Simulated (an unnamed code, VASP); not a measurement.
Two plane-wave programs on PbCF2

```
CELL_PARAMETERS angstrom
3.89325 0.00000 0.00000
-1.94663 3.44047 0.00000
0.00000 0.00000 32.00000
ATOMIC_POSITIONS crystal
C 0.33333 0.66667 0.50996
Pb 0.66667 0.33333 0.48913
F 0.33333 0.66667 0.55326
F 0.66667 0.33333 0.42578
```

Change from the starting cell: strain along x -0.020, atoms relaxed.

Alike in both runs: task relaxation of the atoms; functional PBE; dispersion D3(BJ); k mesh 12 × 12 × 1; occupations gaussian, width 0.1 eV; no spin polarisation.

|  | VASP | unnamed code |
| --- | --- | --- |
| version | VASP 6.6.1 | unnamed code |
| potentials or method | VASP PAW PBE potentials, release 64 (C, Pb_d, F), cutoff 520 eV | scalar-relativistic, plane waves, PAW |
| valence electrons in the cell | 32 | 32 |

|  | VASP | unnamed code | unnamed code less VASP |
| --- | --- | --- | --- |
| gap on the k mesh at the Fermi level, each at its own relaxed structure (eV) | 0.09 | 0.09 | 0.000 |

The unnamed code's warnings: stress scf threshold loose.

Neither program's run includes spin-orbit coupling.
